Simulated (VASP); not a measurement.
ZnS (zincblende type): single point with r2SCAN

Crystal: ZnS (zincblende type).

```
Zn S
1.0
     0.00000    2.63945    2.63945
     2.63945    0.00000    2.63945
     2.63945    2.63945    0.00000
Zn S
1 1
Direct
  0.00000 0.00000 0.00000
  0.25000 0.25000 0.25000
```

```
Program                : VASP 6.6.1
Task                   : single point
Functional             : r2SCAN
Potentials or basis    : VASP PAW PBE potentials, release 64 (Zn, S)
Cutoff                 : 550 eV
k mesh                 : 12 × 12 × 12
Occupations            : fermi-dirac, width 0.05 eV
Spin                   : no spin polarisation
Dipole correction      : no
Further INCAR settings : ALGO = Normal; EDIFF = 1e-06; NBANDS = 16
```

- Pressure: 5.6 GPa
- Band gap on the k mesh: 3.01 eV

Levels at points of the mesh, in eV from the valence-band top:
```
           k point  band 6  band 7  band 8  band 9  band 10  band 11  band 12  band 13
(0.00, 0.00, 0.00)   -6.17    0.00    0.00    0.00     3.01     6.84     6.84     6.84
(0.50, 0.00, 0.00)   -5.99   -5.86   -1.00   -1.00     3.95     7.34     7.34     9.68
(0.50, 0.50, 0.00)   -5.93   -4.90   -2.56   -2.56     3.56     4.45    12.34    13.32
```

It took 2.6 min on 1 thread of Intel Xeon 8481C (shared host), peak memory 0.2 GiB.

Caveat: the cell stands under pressure; the PAW data sets were made with another functional, which shifts forces and pressure a little. A k mesh can miss the band edges.
